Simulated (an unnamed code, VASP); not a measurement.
# HfN in VASP and in the unnamed code

POSCAR

```
HfN
1.0
    3.1443010832      0.0000000000      0.0000000000
   -1.5721505416      2.7230446152      0.0000000000
    0.0000000000      0.0000000000      5.2624876204
Hf N
2 2
Direct
    0.6666666667      0.3333333333      0.7500000000
    0.3333333333      0.6666666667      0.2500000000
    0.0000000000      0.0000000000      0.0000000000
    0.0000000000      0.0000000000      0.5000000000
```

Contents of INCAR.step1:

```
SYSTEM = HfN
PREC = Accurate
ENCUT = 520
ISMEAR = 0
SIGMA = 0.15
LREAL = .FALSE.
LASPH = .TRUE.
NELM = 100
NBANDS = 23
GGA = PE
ALGO = Normal
EDIFF = 1E-4
LWAVE = .TRUE.
LCHARG = .FALSE.
```

Contents of INCAR.step2:

```
SYSTEM = HfN
PREC = Accurate
ENCUT = 520
EDIFF = 1E-6
ISMEAR = 0
SIGMA = 0.15
LREAL = .FALSE.
LASPH = .TRUE.
NELM = 100
ALGO = Normal
ISIF = 2
LWAVE = .FALSE.
LCHARG = .FALSE.
METAGGA = R2SCAN
LMIXTAU = .TRUE.
NBANDS = 23
ISTART = 1
```

The input KPOINTS:

```
regular mesh
0
G
  18 18 10
  0 0 0
```

Input for the unnamed code:

```yaml
crystal:
  lattice:
    - [3.1443010832, 0.0, 0.0]
    - [-1.5721505416, 2.7230446152, 0.0]
    - [0.0, 0.0, 5.2624876204]
  atoms:
    - { symbol: Hf, position: [0.6666666667, 0.3333333333, 0.75] }
    - { symbol: Hf, position: [0.3333333333, 0.6666666667, 0.25] }
    - { symbol: "N", position: [0.0, 0.0, 0.0] }
    - { symbol: "N", position: [0.0, 0.0, 0.5] }
basis:
  ecutwfc: 500
kpoints:
  mp_grid: { grid: [18, 18, 10] }
hamiltonian:
  xc: r2scan
scf:
  occupations: { method: gaussian, width: 0.15 }
output:
  forces: true
  stress: true
  eigenvalues: true
```

Change from the starting cell: strain +0.000 along x and y, -0.030 along z, atoms carried along.

Alike in both runs: task single point; functional r2SCAN; k mesh 18 × 18 × 10; occupations gaussian, width 0.15 eV; no spin polarisation.

|  | VASP | unnamed code |
| --- | --- | --- |
| version | VASP 6.6.1 | unnamed code |
| potentials or method | VASP PAW PBE potentials, release 64 (Hf_pv, N) | scalar-relativistic, plane waves, PAW |
| plane-wave cutoff (eV) | 520 | 500 |
| valence electrons in the cell | 30 | 62 |

The unnamed code gave:

| Property | Result |
| --- | --- |
| gap on the k mesh at the Fermi level (eV) | none |
| pressure (GPa) | 9.0 |
| traceless stress, the component that is largest in VASP (GPa) | 10.00 |

Task: Estimate VASP's values.

Result: gap on the k mesh at the Fermi level (eV): none; pressure (GPa): 6.4; traceless stress, the component that is largest in VASP (GPa): 10.24.

VASP's potentials were made for PBE, not for r2SCAN. A gap of «none» marks a metal or a gap that the smearing closes. VASP's potentials hold 30 valence electrons a cell and the unnamed code's 62, so a difference there can come from the potentials and not from the codes.

Spin-orbit coupling is off throughout.

How long it took:

- unnamed code: 13 s of wall time on 2 threads of a virtual AMD Turin (Zen 5), started by `dft run input.yaml --threads 2 --pin off --max-ram 5120MiB --backend cpu --events-out ev --progress --plain --runs-dir out`.

Each time is that of a single run on a host shared with other jobs, which can slow it. A time includes anything else that the run computed. The unnamed code was a development build.
